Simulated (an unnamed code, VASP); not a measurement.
**P4C: VASP beside the unnamed code**

```xyz
5
Lattice="3.3840 -5.0740 0.0000 3.3840 5.0740 0.0000 0.0000 0.0000 2.7445" Properties=species:S:1:pos:R:3 pbc="T T T"
P     5.4784    0.0000    1.3723
P     1.2897    0.0000    1.3723
P     3.3840   -1.0761    0.0000
P     3.3840    1.0761    0.0000
C     0.0000    0.0000    0.0000
```

Change from the starting cell: species swapped into the OsCl4 type (Cmmm, No. 65).

Alike in both runs: functional PBE; k mesh 8 × 8 × 14; occupations gaussian, width 0.1 eV; no spin polarisation.

The unnamed code relaxed the structure, and its values are those at the end. VASP's run is a single point on that final structure, the one shown.

|  | VASP | unnamed code |
| --- | --- | --- |
| version | VASP 6.6.1 | unnamed code |
| potentials or method | VASP PAW PBE potentials, release 64 (P, C) | scalar-relativistic, plane waves, PAW |
| plane-wave cutoff (eV) | 520 | 420 |
| valence electrons in the cell | 24 | 24 |

The unnamed code gave:

- gap on the k mesh at the Fermi level (eV): none
- pressure (GPa): 0.0
- rms of the force components (eV/Å): 0.000

**Question.** Estimate VASP's values.

**Answer.** gap on the k mesh at the Fermi level (eV): none; pressure (GPa): -0.3; rms of the force components (eV/Å): 0.032.

A gap of «none» marks a metal or a gap that the smearing closes.

Run times:

|  | VASP | unnamed code |
| --- | --- | --- |
| wall time | not given | 127 s |
| run on | 1 core | 1 thread |
| processor | AMD EPYC 9R45 (Zen 5) | Intel Xeon at 2.7 GHz |
| launch command | `mpirun -np 1 vasp_std > vasp.out` | `dft run input.yaml --threads 1 --pin off --max-ram 2560MiB --backend cpu --events-out ev --progress --plain --runs-dir out` |

Each time is that of a single run on a host shared with other jobs, which can slow it. The unnamed code's time covers its whole relaxation, of 7 steps. The unnamed code was a development build. These times show the scale of the cost.
